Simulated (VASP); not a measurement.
Write the native input for VASP 6.6.1 that does the following.

```
Task                   : single point
Functional             : LDA
Potentials or basis    : VASP PAW LDA potentials, release 64 (Pt, Se)
Cutoff                 : 520 eV
k mesh                 : 12 × 12 × 1
Occupations            : gaussian, width 0.01 eV
Spin                   : no spin polarisation
Dipole correction      : yes
Further INCAR settings : ALGO = Normal; EDIFF = 1e-06; NBANDS = 18
```

The structure of PtSe2 lies in POSCAR:

```
PtSe2
1.0
    3.7027871645      0.0000000000      0.0000000000
   -1.8513935822      3.2067077492      0.0000000000
    0.0000000000      0.0000000000     30.0620632936
Pt Se
1 2
Direct
    0.0000000000      0.0000000000      0.2993806484
    0.3333333333      0.6666666667      0.3432359925
    0.6666666667      0.3333333333      0.2555253042
```

One way to write it, as run:

INCAR

```
  PREC = Accurate
  ENCUT = 520
  EDIFF = 1E-6
  ISMEAR = 0
  SIGMA = 0.01
  LREAL = False
  LASPH = True
  NELM = 60
  ALGO = Normal
  ISIF = 2
  LWAVE = False
  LCHARG = False
  LDIPOL = True
  IDIPOL = 3
  DIPOL = 0.5 0.5 0.299
  GGA = CA
  NBANDS = 18
```

KPOINTS

```
Automatic mesh
0
Gamma
  12 12 1
```

Potentials or basis: VASP PAW LDA potentials, release 64 (Pt, Se).

Run with:

```bash
$ cat potpaw_LDA.64/Pt/POTCAR potpaw_LDA.64/Se/POTCAR > POTCAR
$ mpirun -np 1 vasp_std > vasp.out
```

It gave:

```yaml
Largest_force: 0.492 eV/Å
Band_gap_on_the_k_mesh: 1.31 eV, indirect (least direct gap 1.61 eV)
```

Caveat: spin-orbit coupling is left out, which moves the levels of the heavy elements.

Wall time 2.6 min on 1 thread of Intel(R) Xeon(R) Platinum 8259CL CPU @ 2.50GHz (Skylake/Cascade Lake) (shared host), peak memory 0.39 GiB.
